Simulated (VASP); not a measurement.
CeC:

```
Ce C
1.0
     0.00000    2.59607    2.59607
     2.59607    0.00000    2.59607
     2.59607    2.59607    0.00000
Ce C
1 1
Direct
  0.00000 0.00000 0.00000
  0.50000 0.50000 0.50000
```

Base run:

```yaml
Program: VASP 6.6.1
Functional: PBEsol
Potentials_or_basis: VASP PAW PBE potentials, release 64 (Ce, C)
Cutoff: 600 eV
k_mesh: 9 × 9 × 9
Occupations: gaussian, width 0.1 eV
Spin: collinear spin, ferromagnetic start
Starting_moments: "[1.0, 0.0] μB"
```

Its results: band gap on the k mesh zero (filled and empty bands overlap); pressure -4.7 GPa; net moment 0.00 μB per cell.

**Question.** The run is repeated on the same cell with these changes: functional from PBEsol to PBE; occupations from gaussian, width 0.1 eV to fermi-dirac, width 0.05 eV. What comes out?

**Answer.** Band gap on the k mesh zero (filled and empty bands overlap); pressure -0.1 GPa; net moment 0.00 μB per cell.

Caveats: the magnetic or orbital state may not be the lowest; the moments typed at the start vanished in this run; spin-orbit coupling is left out, which moves the levels of the heavy elements; semilocal functionals describe open f shells poorly, which spoils levels, moments and volumes; the cell stands under tension (at least some runs); the PAW data sets were made with another functional, which shifts forces and pressure a little (at least some runs).

Wall times with 2 atoms in the input: PBE single point, 82 s; PBEsol single point, 2.2 min. They ran on one MPI rank of Intel Xeon 8481C. Launch command: `mpirun -np 1 vasp_std > vasp.out`. The times give a sense of scale, and aren't a controlled comparison. The hosts were shared with other jobs.
